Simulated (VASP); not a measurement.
# AlN in VASP: notebook

Runs on AlN. Level: PBE. Tasks: single point.

Program: VASP 6.6.1. These are calculated values, not measurements. Logs are shortened: lines on timing, memory, paths and dates and some standing lists are left out, and cuts for length are marked.

## Step 1: The cell of the first run

The cell holds a slab with vacuum, 2 atoms: a = 3.233 Å, b = 3.233 Å, c = 28.000 Å, α = 90.00°, β = 90.00°, γ = 120.00°.

## Step 2: Single point, PBE

INCAR

```
SYSTEM = AlN
  PREC = Accurate
  ENCUT = 520
  EDIFF = 1E-6
  ISMEAR = 0
  SIGMA = 0.02
  LREAL = .False.
  LASPH = .True.
  NELM = 120
  ALGO = Normal
  ISIF = 2
  LWAVE = .False.
  LCHARG = .False.
  LDIPOL = .True.
  IDIPOL = 3
  DIPOL = 0.5 0.5 0.500
  GGA = PE
  NBANDS = 11
  GGA_COMPAT = .False.
  NELMDL = -8
```

KPOINTS

```
regular mesh
0
Gamma
  9 9 1
  0 0 0
```

POSCAR

```
AlN
1.0
    3.2330000000      0.0000000000      0.0000000000
   -1.6165000000      2.7998601304      0.0000000000
    0.0000000000      0.0000000000     28.0000000000
Al N
1 1
Direct
    0.3333333333      0.6666666667      0.5051071429
    0.6666666667      0.3333333333      0.4948928571
```

Potentials or basis: VASP PAW PBE potentials, release 64 (Al, N).

Run with:

```sh
> cat potpaw_PBE.64/Al/POTCAR potpaw_PBE.64/N/POTCAR > POTCAR
> mpirun -np 1 vasp_std > vasp.out
```

OUTCAR:

```text
SYSTEM = AlN
   PREC = Accurate
   ENCUT = 520
   EDIFF = 1E-6
   ISMEAR = 0
   LREAL = .False.
   LASPH = .True.
   NELM = 120
   ISIF = 2
   GGA = PE
   NELMDL = -8

 ion  position               nearest neighbor table
   1  0.333  0.667  0.505-   2 1.89   2 1.89   2 1.89
   2  0.667  0.333  0.495-   1 1.89   1 1.89   1 1.89

  LATTYP: Found a hexagonal cell.
 ALAT       =     3.2330000000
 C/A-ratio  =     8.6606866687

  Lattice vectors:

 A1 = (   3.2330000000,   0.0000000000,   0.0000000000)
 A2 = (  -1.6165000000,   2.7998601304,   0.0000000000)
 A3 = (   0.0000000000,   0.0000000000,  28.0000000000)

Analysis of symmetry for initial positions (statically):
=====================================================================
 Subroutine PRICEL returns:
 Original cell was already a primitive cell.

 Routine SETGRP: Setting up the symmetry group for a
 hexagonal supercell.

 Subroutine GETGRP returns: Found  6 space group operations
 (whereof  6 operations were pure point group operations)
 out of a pool of 24 trial point group operations.

The static configuration has the point symmetry C_3v.

Analysis of symmetry for dynamics (positions and initial velocities):
=====================================================================
 Subroutine PRICEL returns:
 Original cell was already a primitive cell.

 Routine SETGRP: Setting up the symmetry group for a
 hexagonal supercell.

 Subroutine GETGRP returns: Found  6 space group operations
 (whereof  6 operations were pure point group operations)
 out of a pool of 24 trial point group operations.

The dynamic configuration has the point symmetry C_3v.

 Subroutine INISYM returns: Found  6 space group operations
 (whereof  6 operations are pure point group operations),
 and found     1 'primitive' translations

----------------------------------------------------------------------------------------

                                     Primitive cell

  volume of cell :     253.4545

  direct lattice vectors                    reciprocal lattice vectors
     3.233000000  0.000000000  0.000000000     0.309310238  0.178580349  0.000000000
    -1.616500000  2.799860130  0.000000000     0.000000000  0.357160699  0.000000000
     0.000000000  0.000000000 28.000000000     0.000000000  0.000000000  0.035714286

  length of vectors
     3.233000000  3.233000000 28.000000000     0.357160699  0.357160699  0.035714286

  position of ions in fractional coordinates (direct lattice)
     0.333333333  0.666666667  0.505107143
     0.666666667  0.333333333  0.494892857

  ion indices of the primitive-cell ions
   primitive index   ion index
                 1           1
                 2           2

----------------------------------------------------------------------------------------

 KPOINTS: regular mesh

Automatic generation of k-mesh.
 Grid dimensions read from file:
 generate k-points for:    9    9    1

 Generating k-lattice:

  Cartesian coordinates                     Fractional coordinates (reciprocal lattice)
     0.034367804  0.019842261  0.000000000     0.111111111 -0.000000000  0.000000000
     0.000000000  0.039684522  0.000000000     0.000000000  0.111111111  0.000000000
     0.000000000  0.000000000  0.035714286     0.000000000  0.000000000  1.000000000

  Length of vectors
     0.039684522  0.039684522  0.035714286

  Shift w.r.t. Gamma in fractional coordinates (k-lattice)
     0.000000000  0.000000000  0.000000000

 Subroutine IBZKPT returns following result:
 ===========================================

 Found     12 irreducible k-points:

 Following reciprocal coordinates:
            Coordinates               Weight
  0.000000  0.000000  0.000000      1.000000
  0.111111  0.000000  0.000000      6.000000
  0.222222 -0.000000  0.000000      6.000000
  0.333333  0.000000  0.000000      6.000000
  0.444444 -0.000000  0.000000      6.000000
  0.111111  0.111111  0.000000      6.000000
  0.222222  0.111111  0.000000     12.000000
  0.333333  0.111111  0.000000     12.000000
  0.444444  0.111111  0.000000      6.000000
  0.222222  0.222222  0.000000      6.000000
  0.333333  0.222222  0.000000     12.000000
  0.333333  0.333333  0.000000      2.000000
   k-points           NKPTS =     12   k-points in BZ     NKDIM =     12   number of bands    NBANDS=     11
   number of dos      NEDOS =    301   number of ions     NIONS =      2
   total plane-waves  NPLWV = 120960
   dimension x,y,z NGX =    24 NGY =   24 NGZ =  210
   dimension x,y,z NGXF=    48 NGYF=   48 NGZF=  420
   ions per type =               1   1
   NGX,Y,Z   is equivalent  to a cutoff of  12.34, 12.34, 12.47 a.u.
   NGXF,Y,Z  is equivalent  to a cutoff of  24.68, 24.68, 24.94 a.u.
 SYSTEM =  AlN
   PREC   = accura    normal or accurate (medium, high low for compatibility)
   ISTART =      0    job   : 0-new  1-cont  2-samecut
   ICHARG =      2    charge: 1-file 2-atom 10-const
   ISPIN  =      1    spin polarized calculation?
   LNONCOLLINEAR =      F non collinear calculations
   LSORBIT =      F    spin-orbit coupling
   LASPH  =      T    aspherical Exc in radial PAW
   ENCUT  =  520.0 eV  38.22 Ry    6.18 a.u.   6.01  6.01 52.06*2*pi/ulx,y,z
   NELM   =    120;   NELMIN=  2; NELMDL= -8     # of ELM steps
   EDIFF  = 0.1E-05   stopping-criterion for ELM
   LREAL  =      F    real-space projection
   EDIFFG = 0.1E-04   stopping-criterion for IOM
   NSW    =      0    number of steps for IOM
   IBRION =     -1    ionic relax: 0-MD 1-quasi-New 2-CG
   NFREE  =      0    steps in history (QN), initial steepest desc. (CG)
   ISIF   =      2    stress and relaxation
   ISYM   =      2    0-nonsym 1-usesym 2-fastsym
   POTIM  = 0.5000    time-step for ionic-motion
   TEBEG  =    0.0;   TEEND  =   0.0 temperature during run
   PSTRESS=    0.0 pullay stress
   NELECT =       8.0000    total number of electrons
   NUPDOWN=      -1.0000    fix difference up-down
   EMIN   =  10.00;   EMAX   =-10.00  energy-range for DOS
   EFERMI =   0.00;   METHOD = LEGACY
   ISMEAR =     0;   SIGMA  =   0.02  broadening in eV -4-tet -1-fermi 0-gaus
   EFERMI_NEDOS =   21; number of points for ismear=-14 and -15
   IALGO  =     38    algorithm
   IMIX   =      4    mixing-type and parameters
     AMIX     =   0.40;   BMIX     =  1.00
     AMIX_MAG =   1.60;   BMIX_MAG =  1.00
  volume/ion in A,a.u.               =     126.73       855.20
  Fermi-wavevector in a.u.,A,eV,Ry     =   0.517374  0.977696  3.641955  0.267676
  Thomas-Fermi vector in A             =   1.533756
   LORBIT       =      0    0 simple, 1 ext, 2 COOP (PROOUT), +10 PAW based schemes
   GGA     = PE    functional components
   LHFCALC =     F    Hartree Fock is set to
   AEXX    =    0.0000 exact exchange contribution
   IVDW    =     0    specifies the selected vdW correction
   LEPSILON=     F    determine dielectric tensor
   LRPA    =     F    only Hartree local field effects (RPA)
 non-spin polarized calculation
 Gauss-broadening in eV      SIGMA  =   0.02
  energy-cutoff  :      520.00
  volume of cell :      253.45
 maximum number of plane-waves:      6894
   NGX = 13   NGY = 13   NGZ =105

 number of electron       8.0000002 magnetization

 dipolmoment           0.000000      0.000000     -0.089818 electrons x Angstroem

 Free energy of the ion-electron system (eV)
  ---------------------------------------------------
  ext. energy  EPLUGINS =         0.00000000
  ---------------------------------------------------
  free energy    TOTEN  =       -13.49746688 eV

  energy without entropy =      -13.49746688  energy(sigma->0) =      -13.49746688

 E-fermi :  -4.3193     XC(G=0):  -1.5008

 val. band max:       -4.4605286998   @ k =   0.3333   0.3333   0.0000
 cond. band min:      -2.2714212956   @ k =   0.0000   0.0000   0.0000
 fundamental gap:      2.1891074042
 Fermi energy:        -4.3193083460

 k-point     1 :       0.0000    0.0000    0.0000
  band No.  band energies     occupation
      1     -17.8009      2.00000
      2      -6.6704      2.00000
      3      -5.0890      2.00000
      4      -5.0890      2.00000
      5      -2.2714      0.00000
      6      -0.0209      0.00000
      7       0.4472      0.00000
      8       1.1550      0.00000
      9       1.6195      0.00000
     10       2.2220      0.00000
     11       2.2724      0.00000

 k-point     2 :       0.1111    0.0000    0.0000
  band No.  band energies     occupation
      1     -17.6862      2.00000
      2      -6.5429      2.00000
      3      -5.7062      2.00000
      4      -5.1876      2.00000
      5      -1.8909      0.00000
      6       0.2620      0.00000
      7       0.7079      0.00000
      8       1.3821      0.00000
      9       1.8273      0.00000
     10       2.4681      0.00000
     11       2.5063      0.00000

 k-point     3 :       0.2222   -0.0000    0.0000
  band No.  band energies     occupation
      1     -17.3734      2.00000
      2      -7.0749      2.00000
      3      -5.9760      2.00000
      4      -5.4218      2.00000
      5      -1.2134      0.00000
      6       1.0128      0.00000
      7       1.4388      0.00000
      8       1.9082      0.00000
      9       2.4298      0.00000
     10       3.0516      0.00000
     11       3.2089      0.00000

 k-point     4 :       0.3333    0.0000    0.0000
  band No.  band energies     occupation
      1     -16.9668      2.00000
      2      -8.2283      2.00000
      3      -5.6654      2.00000
      4      -5.3674      2.00000
      5      -0.5919      0.00000
      6       1.7088      0.00000
      7       2.1725      0.00000
      8       2.6372      0.00000
      9       3.3572      0.00000
     10       3.5544      0.00000
     11       4.1620      0.00000

 k-point     5 :       0.4444   -0.0000    0.0000
  band No.  band energies     occupation
      1     -16.6609      2.00000
      2      -8.9499      2.00000
      3      -5.8136      2.00000
      4      -4.8292      2.00000
      5      -0.3061      0.00000
      6       1.1075      0.00000
      7       3.4325      0.00000
      8       4.0492      0.00000
      9       4.2507      0.00000
     10       4.7642      0.00000
     11       5.4177      0.00000

 k-point     6 :       0.1111    0.1111    0.0000
  band No.  band energies     occupation
      1     -17.4720      2.00000
      2      -6.7227      2.00000
      3      -6.0750      2.00000
      4      -5.4305      2.00000
      5      -1.3864      0.00000
      6       0.7790      0.00000
      7       1.2118      0.00000
      8       1.7770      0.00000
      9       2.2319      0.00000
     10       2.8712      0.00000
     11       3.0278      0.00000

 k-point     7 :       0.2222    0.1111    0.0000
  band No.  band energies     occupation
      1     -17.1086      2.00000
      2      -7.7267      2.00000
      3      -5.8272      2.00000
      4      -5.5895      2.00000
      5      -0.7402      0.00000
      6       1.7261      0.00000
      7       2.0897      0.00000
      8       2.2614      0.00000
      9       3.0587      0.00000
     10       3.5017      0.00000
     11       3.7609      0.00000

 k-point     8 :       0.3333    0.1111    0.0000
  band No.  band energies     occupation
      1     -16.7417      2.00000
      2      -8.5893      2.00000
      3      -6.1462      2.00000
      4      -4.9824      2.00000
      5      -0.2775      0.00000
      6       1.7790      0.00000
      7       2.9952      0.00000
      8       3.4807      0.00000
      9       3.7759      0.00000
     10       4.3399      0.00000
     11       4.9811      0.00000

 k-point     9 :       0.4444    0.1111    0.0000
  band No.  band energies     occupation
      1     -16.5805      2.00000
      2      -8.9294      2.00000
      3      -6.2650      2.00000
      4      -4.6820      2.00000
      5      -0.1711      0.00000
      6       1.4496      0.00000
      7       3.8681      0.00000
      8       4.4410      0.00000
      9       5.0264      0.00000
     10       5.2396      0.00000
     11       5.4792      0.00000

 k-point    10 :       0.2222    0.2222    0.0000
  band No.  band energies     occupation
      1     -16.7759      2.00000
      2      -8.2652      2.00000
      3      -6.5445      2.00000
      4      -5.0475      2.00000
      5      -0.2353      0.00000
      6       2.6213      0.00000
      7       2.8914      0.00000
      8       3.1389      0.00000
      9       3.4035      0.00000
     10       4.1936      0.00000
     11       4.7469      0.00000

 k-point    11 :       0.3333    0.2222    0.0000
  band No.  band energies     occupation
      1     -16.5358      2.00000
      2      -8.5530      2.00000
      3      -7.0756      2.00000
      4      -4.6132      2.00000
      5       0.0570      0.00000
      6       2.3158      0.00000
      7       3.6251      0.00000
      8       4.4205      0.00000
      9       4.8879      0.00000
     10       5.2100      0.00000
     11       5.4988      0.00000

 k-point    12 :       0.3333    0.3333    0.0000
  band No.  band energies     occupation
      1     -16.4525      2.00000
      2      -8.2209      2.00000
      3      -7.7737      2.00000
      4      -4.4605      2.00000
      5       0.2747      0.00000
      6       2.3355      0.00000
      7       3.9827      0.00000
      8       4.6203      0.00000
      9       5.4547      0.00000
     10       6.2910      0.00000
     11       6.3110      0.00000

------------------------ aborting loop because EDIFF is reached ----------------------------------------

 vacuum level on the upper side and lower side of the slab       (xc-potential included)        -0.891         0.871

  FORCE on cell =-STRESS in cart. coord.  units (eV):
  Direction    XX          YY          ZZ          XY          YZ          ZX
  --------------------------------------------------------------------------------------
  -------------------------------------------------------------------------------------
  Total       -3.4781126     -3.4781126     -0.5151351      0.0000000      0.0000000      0.0000000
  in kB      -21.9864014    -21.9864014     -3.2563544      0.0000000      0.0000000      0.0000000
  external PRESSURE =     -15.7430524 kB  Pullay stress =       0.0000000 kB

 VOLUME and BASIS-vectors are now :
 -----------------------------------------------------------------------------
  energy-cutoff  :      520.00
  volume of cell :      253.45
      direct lattice vectors                 reciprocal lattice vectors
     3.233000000  0.000000000  0.000000000     0.309310238  0.178580349  0.000000000
    -1.616500000  2.799860130  0.000000000     0.000000000  0.357160699  0.000000000
     0.000000000  0.000000000 28.000000000     0.000000000  0.000000000  0.035714286

 POSITION                                       TOTAL-FORCE (eV/Angst)
 -----------------------------------------------------------------------------------
     -0.00000      1.86657     14.14300         0.000000     -0.000000     -1.772365
      1.61650      0.93329     13.85700        -0.000000      0.000000      1.772365
 -----------------------------------------------------------------------------------
    total drift:                               -0.000000      0.000000      0.000009

  FREE ENERGIE OF THE ION-ELECTRON SYSTEM (eV)
  ---------------------------------------------------
  free  energy   TOTEN  =       -13.4974668790 eV

  energy  without entropy=      -13.4974668790  energy(sigma->0) =      -13.49746688

 vacuum level on the upper side and lower side of the slab         0.044         1.862
```

Wall time 54 s (1 thread of Intel Xeon 8481C, shared host); peak memory 0.34 GiB.

What came out:

```yaml
Free_energy: -13.4975 eV
Largest_force: 1.772 eV/Å
Band_gap_on_the_k_mesh: 2.19 eV (least direct gap 2.82 eV)
```

Forces in eV/Å, atoms in the order of the input:
```
Al   0.000  0.000 -1.772
N    0.000  0.000  1.772
```

## Step 3: Single point, PBE

This run uses another cell than the first one.

INCAR

```
PREC     = Accurate       # precision mode
ENCUT    = 520            # plane-wave cutoff, eV
EDIFF    = 1E-6           # SCF threshold, eV
ISMEAR   = 0              # smearing method
SIGMA    = 0.02           # smearing width, eV
LREAL    = F              # projectors in reciprocal space
LASPH    = T              # aspherical terms in the spheres
NELM     = 120            # most SCF steps
ALGO     = Normal         # electronic algorithm
ISIF     = 2              # what is computed and relaxed
LWAVE    = F              # write WAVECAR
LCHARG   = F              # write CHGCAR
LDIPOL   = T            
IDIPOL   = 3            
DIPOL    = 0.5 0.5 0.500
GGA      = PE             # functional
NBANDS   = 11             # bands
GGA_COMPAT= F            
NELMDL   = -8
```

KPOINTS

```
Automatic mesh
0
Gamma
  9 9 1
```

POSCAR

```
AlN
1.0
    3.1830000000      0.0000000000      0.0000000000
   -1.5915000000      2.7565588602      0.0000000000
    0.0000000000      0.0000000000     28.0000000000
Al N
1 1
Direct
    0.3333333333      0.6666666667      0.5101964286
    0.6666666667      0.3333333333      0.4898035714
```

Potentials or basis: VASP PAW PBE potentials, release 64 (Al, N).

Run with:

```sh
> cat potpaw_PBE.64/Al/POTCAR potpaw_PBE.64/N/POTCAR > POTCAR
> mpirun -np 1 vasp_std > vasp.out
```

Wall time 41 s (1 thread of Intel Xeon 8481C, shared host); peak memory 0.34 GiB.

It converged, with:

- Free energy: -12.8425 eV
- Largest force: 3.490 eV/Å
- Band gap on the k mesh: 1.68 eV

Forces on the atoms (eV/Å):
```
Al   0.000  0.000 -3.490
N    0.000  0.000  3.490
```

Levels at points of the mesh, in eV from the valence-band top:
```csv
k point,band 2,band 3,band 4,band 5,band 6,band 7
"(0.00, 0.00, 0.00)",-2.67,0.00,0.00,1.68,4.08,4.59
```
